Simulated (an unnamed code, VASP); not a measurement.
# Te2Mo: VASP beside the unnamed code

```
Te Mo
1.0
     3.55615    0.00000    0.00000
    -1.77808    3.07972    0.00000
     0.00000    0.00000   32.15288
Te Mo
6 3
Direct
  0.00000 0.00000 0.94376
  0.33333 0.66667 0.70550
  0.33333 0.66667 0.18205
  0.33333 0.66667 0.81795
  0.33333 0.66667 0.29450
  0.00000 0.00000 0.05624
  0.00000 0.00000 0.76171
  0.00000 0.00000 0.23829
  0.33333 0.66667 0.00000
```

Alike in both runs: task single point; functional PBE; k mesh 9 × 9 × 1; occupations gaussian, width 0.05 eV; no spin polarisation.

```csv
,VASP,unnamed code
version,VASP 6.6.1,unnamed code
potentials or method,"VASP PAW PBE potentials, release 64 (Te, Mo_sv)","scalar-relativistic, plane waves, PAW"
plane-wave cutoff (eV),520,420
valence electrons in the cell,78,138
```

The unnamed code gave:

* gap on the k mesh at the Fermi level (eV): 1.05
* least direct gap on the mesh (eV): 1.05
* rms of the force components (eV/Å): 0.000

Estimate VASP's values.

gap on the k mesh at the Fermi level (eV): 1.05; least direct gap on the mesh (eV): 1.05; rms of the force components (eV/Å): 0.006.

Atom by atom the forces differ by 0.006 eV/Å (rms over components). VASP's potentials hold 78 valence electrons a cell and the unnamed code's 138, so a difference there can come from the potentials and not from the codes.

Neither program's run includes spin-orbit coupling.

Run times:

- unnamed code: 17 s of wall time on 4 threads of an Arm Neoverse N1, started by `dft run input.yaml --threads 4 --pin off --max-ram 8192MiB --backend cpu --events-out ev --progress --plain --runs-dir out`.

Each run was timed once on a host shared with other jobs, which can slow it. A time includes anything else that the run computed. The unnamed code was a development build.
